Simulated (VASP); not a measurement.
## CmTe: single point with PBE+U

The system is CmTe.

```
Cm Te
1.0
     4.28253    0.00000    0.00000
    -2.14127    3.70878    0.00000
     0.00000    0.00000    4.17954
Cm Te
1 1
Direct
  0.00000 0.00000 0.00000
  0.66667 0.33333 0.50000
```

| Property | Result |
| --- | --- |
| Program | VASP 6.6.1 |
| Task | single point |
| Functional | PBE |
| Potentials or basis | VASP PAW PBE potentials, release 64 (Cm, Te) |
| Cutoff | 520 eV |
| k mesh | 6 × 6 × 6 |
| Occupations | gaussian, width 0.05 eV |
| Spin | collinear spin |
| Starting moments | [7.0, 0.0] μB |
| Hubbard terms | Cm f U = 4.0 eV |
| Dipole correction | no |
| Further INCAR settings | ALGO = Normal; EDIFF = 1e-07; NBANDS = 23 |

| Item | Value |
| --- | --- |
| Pressure | -2.4 GPa |
| Net moment | 7.93 μB per cell |
| Site moments | Cm +7.22; Te -0.07 μB |
| Valence electrons inside the program's atomic spheres | Cm 16.05; Te 3.46 |

Stress tensor (GPa, compression positive):
```
-2.63  0.00  0.00
 0.00 -2.63  0.00
 0.00  0.00 -1.90
```

Levels at points of the mesh, in eV from the Fermi level:
Spin up:
| k point | band 12 | band 13 | band 14 | band 15 | band 16 | band 17 | band 18 | band 19 | band 20 | band 21 |
| --- | --- | --- | --- | --- | --- | --- | --- | --- | --- | --- |
| (0.00, 0.00, 0.00) | -5.77 | -2.52 | -2.52 | -1.83 | -1.82 | 0.15 | 2.18 | 2.18 | 2.62 | 2.62 |
| (0.50, 0.00, 0.00) | -5.77 | -5.40 | -2.78 | -2.08 | -1.33 | 1.68 | 2.48 | 2.74 | 2.96 | 3.37 |
| (0.00, 0.00, 0.50) | -5.77 | -5.69 | -1.98 | -1.98 | 0.31 | 0.31 | 2.07 | 2.07 | 2.25 | 3.66 |
| (0.50, 0.00, 0.50) | -5.78 | -4.55 | -4.05 | -3.21 | -0.77 | 2.28 | 2.37 | 2.96 | 3.54 | 5.02 |
Spin down:
```tsv
k point	band 6	band 7	band 8	band 9	band 10	band 11
(0.00, 0.00, 0.00)	-2.23	-2.23	-1.98	-0.36	0.89	1.87
(0.50, 0.00, 0.00)	-5.06	-2.66	-2.23	-0.01	1.79	1.95
(0.00, 0.00, 0.50)	-5.57	-2.07	-2.07	1.77	1.81	1.81
(0.50, 0.00, 0.50)	-4.15	-3.85	-2.98	0.78	1.68	1.96
```

Eigenvalues of the final occupation matrices:
| site | spin | trace | eigenvalues |
| --- | --- | --- | --- |
| site 1 f | 1 | 6.94 | 0.99 0.99 0.99 0.99 0.99 0.99 0.99 |
| site 1 f | 2 | 0.04 | 0.00 0.00 0.00 0.01 0.01 0.01 0.01 |

It took 4.1 min on 1 thread of AMD EPYC 7R43 64-Core Processor (Zen 3), with other jobs on the host, peak memory 0.22 GiB.

Caveat: the magnetic or orbital state may not be the lowest; spin-orbit coupling is left out, which moves the levels of the heavy elements; the U is typed as a test and isn't derived for this compound.
